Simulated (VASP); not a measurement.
# H14SO6 in VASP: a series of runs

Runs on H14SO6. Level: PBE+D3(BJ). Tasks: single point, molecular dynamics.

Everything below comes from runs of VASP 6.6.1. Logs are shortened: lines on timing, memory, paths and dates and some standing lists are left out, and cuts for length are marked.

### Step 1. The cell of the first run

The cell holds a disordered packing, 21 atoms: a = 6.415 Å, b = 6.415 Å, c = 6.415 Å, α = 90.00°, β = 90.00°, γ = 90.00°.

### Step 2. Single point, PBE+D3(BJ)

Input file INCAR:

```
SYSTEM = H14SO6
PREC = Accurate ; ENCUT = 520
EDIFF = 1E-6 ; ISMEAR = -1
SIGMA = 0.05 ; LREAL = Auto
LASPH = .TRUE. ; NELM = 60
ALGO = Normal ; ISIF = 2
LWAVE = .FALSE. ; LCHARG = .FALSE.
GGA = PE ; IVDW = 12
NBANDS = 44
```

Input file KPOINTS:

```
Automatic mesh
0
G
  1 1 1
  0 0 0
```

Input file POSCAR:

```
H14SO6
1.0
    6.4150690000      0.0000000000      0.0000000000
    0.0000000000      6.4150690000      0.0000000000
    0.0000000000      0.0000000000      6.4150690000
O H S
6 14 1
Direct
    0.4808210169      0.1482135266      0.4526217879
    0.2062487559      0.6863994760      0.4221154909
    0.1496476499      0.4730736333      0.7800383753
    0.9264124829      0.2858581880      0.3088976907
    0.8355483004      0.0506307882      0.7562038694
    0.8067723044      0.8286738615      0.1391567261
    0.3827862179      0.2792643384      0.4397302663
    0.3601364225      0.0604670036      0.4597924044
    0.2444556715      0.6707955908      0.2790149256
    0.0643640778      0.7390099779      0.4181092986
    0.1452517502      0.6124797722      0.7289399381
    0.2115955417      0.3992006945      0.6584808363
    0.9022662110      0.1789224714      0.4152878169
    0.9860221301      0.4120610394      0.3875250601
    0.7642941954     -0.0543096263      0.8239817841
    0.7682380345      0.1591097461      0.8317759326
    0.8883458619      0.9572617224      0.1614791673
    0.6809123955      0.8796943571      0.2121411321
    0.7753774745      0.3420851748      1.0918666658
    0.5047178760      0.3450313629      1.0199734407
    0.6490655050      0.4574073950      0.9621252710
```

Potentials or basis: VASP PAW PBE potentials, release 64 (O, H, S).

Started as:

```console
$ cat potpaw_PBE.64/O/POTCAR potpaw_PBE.64/H/POTCAR potpaw_PBE.64/S/POTCAR > POTCAR
$ mpirun -np 1 vasp_gam > vasp.out
```

OUTCAR:

```text
SYSTEM = H14SO6
   PREC = Accurate
   ENCUT = 520
   EDIFF = 1E-6
   ISMEAR = -1
   LREAL = Auto
   LASPH = .TRUE.
   NELM = 60
   ISIF = 2
   GGA = PE
   IVDW = 12
 IVDW          = 12

 ion  position               nearest neighbor table
   1  0.481  0.148  0.453-   8 0.96   7 1.05
   2  0.206  0.686  0.422-   9 0.96  10 0.97
   3  0.150  0.473  0.780-  11 0.95  12 1.00
   4  0.926  0.286  0.309-  13 0.98  14 1.03
   5  0.836  0.051  0.756-  15 0.92  16 0.95
   6  0.807  0.829  0.139-  17 0.99  18 0.99
   7  0.383  0.279  0.440-   1 1.05
   8  0.360  0.060  0.460-   1 0.96
   9  0.244  0.671  0.279-   2 0.96
  10  0.064  0.739  0.418-   2 0.97
  11  0.145  0.612  0.729-   3 0.95
  12  0.212  0.399  0.658-   3 1.00
  13  0.902  0.179  0.415-   4 0.98
  14  0.986  0.412  0.388-   4 1.03
  15  0.764  0.946  0.824-   5 0.92
  16  0.768  0.159  0.832-   5 0.95
  17  0.888  0.957  0.161-   6 0.99
  18  0.681  0.880  0.212-   6 0.99
  19  0.775  0.342  0.092-  21 1.38
  20  0.505  0.345  0.020-  21 1.23
  21  0.649  0.457  0.962-  20 1.23  19 1.38

  LATTYP: Found a simple cubic cell.
 ALAT       =     6.4150690000

  Lattice vectors:

 A1 = (   6.4150690000,   0.0000000000,   0.0000000000)
 A2 = (   0.0000000000,   6.4150690000,   0.0000000000)
 A3 = (   0.0000000000,   0.0000000000,   6.4150690000)

Analysis of symmetry for initial positions (statically):
=====================================================================
 Subroutine PRICEL returns:
 Original cell was already a primitive cell.

 Routine SETGRP: Setting up the symmetry group for a
 simple cubic supercell.

 Subroutine GETGRP returns: Found  1 space group operations
 (whereof  1 operations were pure point group operations)
 out of a pool of 48 trial point group operations.

The static configuration has the point symmetry C_1 .

Analysis of symmetry for dynamics (positions and initial velocities):
=====================================================================
 Subroutine PRICEL returns:
 Original cell was already a primitive cell.

 Routine SETGRP: Setting up the symmetry group for a
 simple cubic supercell.

 Subroutine GETGRP returns: Found  1 space group operations
 (whereof  1 operations were pure point group operations)
[... 115 lines left out ...]
   NELM   =     60;   NELMIN=  2; NELMDL= -5     # of ELM steps
   EDIFF  = 0.1E-05   stopping-criterion for ELM
   LREAL  =      T    real-space projection
   EDIFFG = 0.1E-04   stopping-criterion for IOM
   NSW    =      0    number of steps for IOM
   IBRION =     -1    ionic relax: 0-MD 1-quasi-New 2-CG
   NFREE  =      0    steps in history (QN), initial steepest desc. (CG)
   ISIF   =      2    stress and relaxation
   ISYM   =      2    0-nonsym 1-usesym 2-fastsym
   POTIM  = 0.5000    time-step for ionic-motion
   TEBEG  =    0.0;   TEEND  =   0.0 temperature during run
   PSTRESS=    0.0 pullay stress
   NELECT =      56.0000    total number of electrons
   NUPDOWN=      -1.0000    fix difference up-down
   EMIN   =  10.00;   EMAX   =-10.00  energy-range for DOS
   EFERMI =   0.00;   METHOD = LEGACY
   ISMEAR =    -1;   SIGMA  =   0.05  broadening in eV -4-tet -1-fermi 0-gaus
   EFERMI_NEDOS =   21; number of points for ismear=-14 and -15
   IALGO  =     38    algorithm
   IMIX   =      4    mixing-type and parameters
     AMIX     =   0.40;   BMIX     =  1.00
     AMIX_MAG =   1.60;   BMIX_MAG =  1.00
  volume/ion in A,a.u.               =      12.57        84.84
  Fermi-wavevector in a.u.,A,eV,Ry     =   0.976344  1.845023 12.969720  0.953248
  Thomas-Fermi vector in A             =   2.106955
   LORBIT       =      0    0 simple, 1 ext, 2 COOP (PROOUT), +10 PAW based schemes
   GGA     = PE    functional components
   LHFCALC =     F    Hartree Fock is set to
   AEXX    =    0.0000 exact exchange contribution
   IVDW    =    12    specifies the selected vdW correction
   LEPSILON=     F    determine dielectric tensor
   LRPA    =     F    only Hartree local field effects (RPA)
 non-spin polarized calculation
  energy-cutoff  :      520.00
  volume of cell :      264.00
 maximum number of plane-waves:      3562
 NGX is ok and might be reduce to    48
   NGX = 23   NGY = 23   NGZ = 23

 number of electron      56.0000010 magnetization

 Free energy of the ion-electron system (eV)
  ---------------------------------------------------
  ext. energy  EPLUGINS =         0.00000000
  ---------------------------------------------------
  free energy    TOTEN  =       -96.32647732 eV

  energy without entropy =      -96.32647732  energy(sigma->0) =      -96.32647732

 E-fermi :  -1.3195     XC(G=0):  -6.2811

 val. band max:       -2.5833525891   @ k =   0.0000   0.0000   0.0000
 cond. band min:       0.2555048547   @ k =   0.0000   0.0000   0.0000
 fundamental gap:      2.8388574438
 Fermi energy:        -1.3194750164

 k-point     1 :       0.0000    0.0000    0.0000
  band No.  band energies     occupation
      1     -23.5039      2.00000
      2     -22.6997      2.00000
      3     -22.4411      2.00000
      4     -22.3560      2.00000
      5     -22.1259      2.00000
      6     -22.0838      2.00000
[... 32 lines left out ...]
     39       6.0237      0.00000
     40       6.1378      0.00000
 [bands above 40 left out]

------------------------ aborting loop because EDIFF is reached ----------------------------------------

 Edisp (eV)   -0.71465

 E8    (eV) :    -0.1612

  FORCE on cell =-STRESS in cart. coord.  units (eV):
  Direction    XX          YY          ZZ          XY          YZ          ZX
  --------------------------------------------------------------------------------------
  -------------------------------------------------------------------------------------
  Total       2.89581     4.58680     2.37326     5.08466    -3.20774    -1.13052
  in kB      17.57425    27.83661    14.40299    30.85807   -19.46731    -6.86098
  external pressure =       19.94 kB  Pullay stress =        0.00 kB

 VOLUME and BASIS-vectors are now :
 -----------------------------------------------------------------------------
  energy-cutoff  :      520.00
  volume of cell :      264.00
      direct lattice vectors                 reciprocal lattice vectors
     6.415069000  0.000000000  0.000000000     0.155882969  0.000000000  0.000000000
     0.000000000  6.415069000  0.000000000     0.000000000  0.155882969  0.000000000
     0.000000000  0.000000000  6.415069000     0.000000000  0.000000000  0.155882969

 POSITION                                       TOTAL-FORCE (eV/Angst)
 -----------------------------------------------------------------------------------
      3.08450      0.95080      2.90360        -2.137181      2.861746     -0.356026
      1.32310      4.40330      2.70790        -0.132369      0.148187      0.596173
      0.96000      3.03480      5.00400         0.297261     -1.527447     -0.287148
      5.94300      1.83380      1.98160         1.379490      1.009167      1.259639
      5.36010      0.32480      4.85110         1.844802      0.802271     -1.841276
      5.17550      5.31600      0.89270        -0.002393      1.489672      1.192371
[... 13 lines left out ...]
      3.23780      2.21340      0.12813        -3.280577     -2.221321      0.927118
      4.16380      2.93430      6.17210         2.429523      1.596927     -1.021509
 -----------------------------------------------------------------------------------
    total drift:                                0.005275     -0.001904     -0.002973

  FREE ENERGIE OF THE ION-ELECTRON SYSTEM (eV)
  ---------------------------------------------------
  free  energy   TOTEN  =       -97.0411305889 eV

  energy  without entropy=      -97.0411305889  energy(sigma->0) =      -97.04113059
```

OSZICAR:

```text
N       E                     dE             d eps       ncg     rms          rms(c)
DAV:   1     0.452006387624E+03    0.45201E+03   -0.29690E+04    88   0.114E+03
DAV:   2    -0.591576384778E+02   -0.51116E+03   -0.49042E+03   108   0.283E+02
DAV:   3    -0.106311048382E+03   -0.47153E+02   -0.46896E+02   112   0.917E+01
DAV:   4    -0.107038866694E+03   -0.72782E+00   -0.72708E+00   112   0.129E+01
DAV:   5    -0.107047799670E+03   -0.89330E-02   -0.89240E-02   120   0.136E+00    0.225E+01
DAV:   6    -0.968847931683E+02    0.10163E+02   -0.31806E+01   104   0.261E+01    0.975E+00
DAV:   7    -0.965258340418E+02    0.35896E+00   -0.11596E+00   104   0.532E+00    0.688E+00
DAV:   8    -0.963236369453E+02    0.20220E+00   -0.42424E-01   120   0.369E+00    0.857E-01
DAV:   9    -0.963225502331E+02    0.10867E-02   -0.47214E-02   112   0.108E+00    0.517E-01
DAV:  10    -0.963254308017E+02   -0.28806E-02   -0.81092E-03    96   0.420E-01    0.232E-01
DAV:  11    -0.963265507902E+02   -0.11200E-02   -0.12100E-03   104   0.215E-01    0.144E-01
DAV:  12    -0.963266359541E+02   -0.85164E-04   -0.50593E-04    96   0.136E-01    0.804E-02
DAV:  13    -0.963264987998E+02    0.13715E-03   -0.21151E-04   104   0.806E-02    0.344E-02
DAV:  14    -0.963264803702E+02    0.18430E-04   -0.34460E-05   104   0.318E-02    0.821E-03
DAV:  15    -0.963264776005E+02    0.27697E-05   -0.64449E-06   112   0.127E-02    0.449E-03
DAV:  16    -0.963264773192E+02    0.28130E-06   -0.66558E-07    88   0.640E-03
   1 F= -.97041131E+02 E0= -.97041131E+02  d E =-.277172E-10
```

Run time: 45 s. Hardware: 1 thread of Intel Xeon 8259CL, shared host; peak memory 0.3 GiB.

What came out:

```
Free energy                : -97.0411 eV
Pressure                   : 2.0 GPa
Largest force              : 4.069 eV/Å
Dispersion energy per atom : -0.034 eV
```

Forces on the atoms (eV/Å):
```
O   -2.137  2.862 -0.356
O   -0.132  0.148  0.596
O    0.297 -1.527 -0.287
O    1.379  1.009  1.260
O    1.845  0.802 -1.841
O   -0.002  1.490  1.192
H    2.427 -1.386 -0.093
H   -0.354 -1.725  0.201
H    0.300 -0.083 -1.018
H   -0.334  0.204 -0.231
H    0.055  0.983 -0.185
H   -0.345  0.427  1.105
H   -0.286  0.360  0.432
H   -0.822 -1.691 -0.971
H   -1.067 -3.206  1.048
H   -0.305  2.258  0.095
H    0.338 -0.304 -0.539
H   -0.015 -0.711 -0.213
H    0.012  0.717 -0.101
H   -3.281 -2.221  0.927
S    2.430  1.597 -1.022
```

Levels at points of the mesh, in eV from the Fermi level:
```
           k point  band 25  band 26  band 27  band 28  band 29  band 30  band 31  band 32
(0.00, 0.00, 0.00)    -3.04    -2.62    -2.22    -1.26     1.57     4.38     4.91     5.17
```

Caveat: the k points lie up to 0.98 Å⁻¹ apart, too coarse for converged energies, forces and pressures; the atoms stand as in a frame of molecular dynamics.

### Step 3. Single point, PBE+D3(BJ)

Input file INCAR:

```
SYSTEM = H14SO6
  PREC = Accurate
  ENCUT = 520
  EDIFF = 1E-6
  ISMEAR = -1
  SIGMA = 0.05
  LREAL = Auto
  LASPH = .TRUE.
  NELM = 60
  ALGO = Normal
  ISIF = 2
  LWAVE = .FALSE.
  LCHARG = .FALSE.
  GGA = PE
  IVDW = 12
  NBANDS = 44
```

KPOINTS is that of step 2.

Input file POSCAR:

```
H14SO6
1.0
    6.4150690000      0.0000000000      0.0000000000
    0.0000000000      6.4150690000      0.0000000000
    0.0000000000      0.0000000000      6.4150690000
O H S
6 14 1
Direct
    0.4787010085      0.0289474673      0.4296914032
    0.1565532654      0.6707332376      0.3356627965
    0.1886963336      0.6432510703      0.8920091117
    0.9208318726      0.2324994478      0.3595284790
    0.8888446874     -0.0031488360      0.7064148492
    0.7983858007      1.0067233883      0.0720958730
    0.5981697157      0.0692120381      0.5206647037
    0.3735267695      0.0269209887      0.5491912870
    0.2886329048      0.7440294095      0.3188118475
    0.0912538899      0.6879894823      0.2027725657
    0.2070749356      0.7939119595      0.8546595524
    0.0938415471      0.6123862425      0.7824545613
    0.9404263617      0.2031310965      0.5149593870
    1.0448055976      0.2690072390      0.2909243844
    0.9229051161     -0.1433655663      0.6668361634
    0.8839031973      0.0031956009      0.8667248942
    0.8278320935      1.0776813157      0.1994522584
    0.6921983224      0.8889070406      0.1074033654
    0.5129173201      0.2795761043      1.1196917757
    0.4717798047      0.5029875750      0.9386025310
    0.6273042426      0.4033471815      0.9937227487
```

Potentials or basis: VASP PAW PBE potentials, release 64 (O, H, S).

Started as:

```console
$ cat potpaw_PBE.64/O/POTCAR potpaw_PBE.64/H/POTCAR potpaw_PBE.64/S/POTCAR > POTCAR
$ mpirun -np 1 vasp_gam > vasp.out
```

Wall time 50 s (1 thread of Intel Xeon 8259CL, shared host); peak memory 0.3 GiB.

The run converged. Its results:

* Free energy: -97.6601 eV
* Pressure: 1.7 GPa
* Largest force: 4.542 eV/Å
* Dispersion energy per atom: -0.034 eV

Forces in eV/Å, atoms in the order of the input:
```
O   -0.796  0.236  2.531
O    0.405  0.082  1.008
O    0.462  2.012 -0.070
O   -1.548 -0.263  2.337
O    0.410  0.665 -0.111
O   -2.366 -3.823 -0.647
H    0.085 -0.276 -0.778
H    0.674 -0.062 -1.753
H    0.057 -0.036  0.166
H   -0.452 -0.046 -0.794
H    0.238 -0.898  0.684
H   -0.800 -1.074 -0.872
H    0.128 -0.158 -1.613
H    1.763  0.734 -0.241
H    0.039 -0.391 -0.444
H   -0.477 -0.063 -0.573
H    0.582  0.993  1.935
H    1.824  1.890 -0.570
H    0.110  0.127  0.016
H   -2.978  2.044 -1.079
S    2.640 -1.692  0.868
```

Stress tensor (GPa, compression positive):
```
 2.52 -2.11  1.90
-2.11  0.64  0.79
 1.90  0.79  1.88
```

Levels at points of the mesh, in eV from the Fermi level:
| k point | band 24 | band 25 | band 26 | band 27 | band 28 | band 29 | band 30 | band 31 | band 32 | band 33 |
| --- | --- | --- | --- | --- | --- | --- | --- | --- | --- | --- |
| (0.00, 0.00, 0.00) | -3.04 | -2.85 | -2.69 | -2.38 | -1.22 | 1.81 | 4.61 | 4.85 | 5.05 | 5.33 |

Caveat: the k points lie up to 0.98 Å⁻¹ apart, too coarse for converged energies, forces and pressures; the atoms stand as in a frame of molecular dynamics.

### Step 4. Molecular dynamics, PBE+D3(BJ)

Input file INCAR:

```
ALGO = Normal
ANDERSEN_PROB = 0.0
EDIFF = 1E-5
ENCUT = 520
GGA = PE
IBRION = 0
ISIF = 2
ISMEAR = -1
ISYM = 0
IVDW = 12
LASPH = T
LCHARG = F
LREAL = Auto
LWAVE = F
MDALGO = 1
NELM = 80
NELMIN = 4
NSW = 40
POTIM = 0.5
PREC = Accurate
RANDOM_SEED = 644182 0 0
SIGMA = 0.05
TEBEG = 1000.0
TEEND = 1000.0
```

Input file KPOINTS:

```
k-points
0
Gamma
  1 1 1
```

Input file POSCAR:

```
H14SO6
1.0
    6.4150690000      0.0000000000      0.0000000000
    0.0000000000      6.4150690000      0.0000000000
    0.0000000000      0.0000000000      6.4150690000
O H S
6 14 1
Direct
    0.4201571200      0.2286283400      0.3893031500
    0.4132289300      0.7996819400      0.4856883000
    0.1198532600      0.1754857600      0.7535433300
    1.0476578900      0.4273101800      0.1517448900
    0.8460123900     -0.0914446800      0.9501309800
    0.8243946800      0.7860478400      0.3713274400
    0.3272846400      0.2943528900      0.2917009600
    0.4465964200      0.0752400000      0.4044643800
    0.3637448200      0.9043886100      0.5811549800
    0.2802677300      0.7620084800      0.4185371100
    0.2326569000      0.2279804700      0.6504118900
    0.0104452300      0.1898904500      0.6408825600
    1.0231677500      0.5674889500      0.1053697900
    1.0376448200      0.3697780100      0.0109525000
    0.7917680900     -0.0565430400      0.8040587000
    0.9979459000     -0.1027349800      0.9328074800
    0.8004177300      0.8612570800      0.2578840400
    0.7271282400      0.6591890100      0.3623669500
    0.6952068400      0.5817172200      0.8124444000
    0.4151152300      0.6010216800      0.7167216100
    0.5015997900      0.5322879100      0.8705130900
```

Started as:

```console
$ cat potpaw_PBE.64/O/POTCAR potpaw_PBE.64/H/POTCAR potpaw_PBE.64/S/POTCAR > POTCAR
$ mpirun -np 1 vasp_gam > vasp.out
```

It took 12 min on 1 thread of Intel Xeon 8259CL, shared host; peak memory 0.34 GiB.

Results (log left out):

| Property | Result |
| --- | --- |
| Dispersion energy per atom | -0.033 eV |

Step by step:
| step | potential energy change (eV) | largest force (eV/Å) | pressure (GPa) | volume (Å³) | temperature (K) |
| --- | --- | --- | --- | --- | --- |
| 1 | 0.0000 | 7.0259 | 1.27 | 264.00 | 991 |
| 2 | -0.0718 | 7.1546 | 1.18 | 264.00 | 1019 |
| 3 | -0.2428 | 5.6703 | 0.88 | 264.00 | 1082 |
| 4 | -0.4075 | 3.8302 | 0.52 | 264.00 | 1143 |
| 5 | -0.4762 | 5.4062 | 0.22 | 264.00 | 1170 |
| 6 | -0.4538 | 6.4189 | -0.04 | 264.00 | 1163 |
| 7 | -0.4096 | 6.3679 | -0.28 | 264.00 | 1148 |
| 8 | -0.3959 | 5.1938 | -0.56 | 264.00 | 1142 |
| 9 | -0.4100 | 5.3774 | -0.86 | 264.00 | 1147 |
| 10 | -0.4167 | 5.2592 | -1.11 | 264.00 | 1149 |
| 11 | -0.3830 | 4.7653 | -1.27 | 264.00 | 1136 |
| 12 | -0.2976 | 4.1816 | -1.34 | 264.00 | 1103 |
| 13 | -0.1802 | 3.8890 | -1.27 | 264.00 | 1059 |
| 14 | -0.0759 | 4.7431 | -1.17 | 264.00 | 1019 |
| 15 | -0.0312 | 4.9997 | -1.06 | 264.00 | 1003 |
| 16 | -0.0613 | 4.6799 | -0.96 | 264.00 | 1013 |
| 17 | -0.1373 | 3.9861 | -0.84 | 264.00 | 1041 |
| 18 | -0.2038 | 3.1632 | -0.63 | 264.00 | 1066 |
| 19 | -0.2170 | 4.2621 | -0.31 | 264.00 | 1071 |
| 20 | -0.1800 | 5.8033 | 0.10 | 264.00 | 1058 |
| 21 | -0.1425 | 6.4710 | 0.51 | 264.00 | 1044 |
| 22 | -0.1401 | 5.8750 | 0.87 | 264.00 | 1042 |
| 23 | -0.1474 | 4.7022 | 1.16 | 264.00 | 1044 |
| 24 | -0.1249 | 5.7331 | 1.38 | 264.00 | 1035 |
| 25 | -0.0818 | 5.8532 | 1.52 | 264.00 | 1020 |
| 26 | -0.0564 | 4.9107 | 1.53 | 264.00 | 1011 |
| 27 | -0.0666 | 4.7031 | 1.41 | 264.00 | 1014 |
| 28 | -0.0958 | 4.7211 | 1.19 | 264.00 | 1025 |
| 29 | -0.1114 | 4.2785 | 0.93 | 264.00 | 1030 |
| 30 | -0.0894 | 3.6881 | 0.67 | 264.00 | 1022 |
| 31 | -0.0349 | 4.6905 | 0.42 | 264.00 | 1001 |
| 32 | 0.0182 | 5.6760 | 0.15 | 264.00 | 982 |
| 33 | 0.0326 | 5.8702 | -0.15 | 264.00 | 976 |
| 34 | -0.0006 | 5.3154 | -0.46 | 264.00 | 989 |
| 35 | -0.0541 | 4.2541 | -0.73 | 264.00 | 1008 |
| 36 | -0.0842 | 2.9756 | -0.89 | 264.00 | 1019 |
| 37 | -0.0544 | 2.9835 | -0.86 | 264.00 | 1007 |
| 38 | 0.0470 | 4.6128 | -0.65 | 264.00 | 968 |
| 39 | 0.1914 | 6.1399 | -0.31 | 264.00 | 914 |
| 40 | 0.3139 | 6.7583 | 0.05 | 264.00 | 868 |

Caveat: the k points lie up to 0.98 Å⁻¹ apart, too coarse for converged energies, forces and pressures.

### Step 5. Overview

| task | cell | pressure (GPa) | largest force (eV/Å) |
| --- | --- | --- | --- |
| single point | as given, atomic positions A | 2.0 | 4.07 |
| single point | as given, atomic positions B | 1.7 | 4.54 |
| molecular dynamics | as given, atomic positions C | - | - |

Alike in all rows: level PBE+D3(BJ); potentials or basis VASP PAW PBE potentials, release 64 (O, H, S); no spin polarisation; k mesh 1 × 1 × 1; cutoff (eV) 520; smearing fermi-dirac 0.05 eV.

Caveats: all runs use coarse meshes; the atoms stand as in a frame of molecular dynamics (at least some runs).

Total energies depend on the potentials used, so only differences within one code and one set of settings carry meaning.
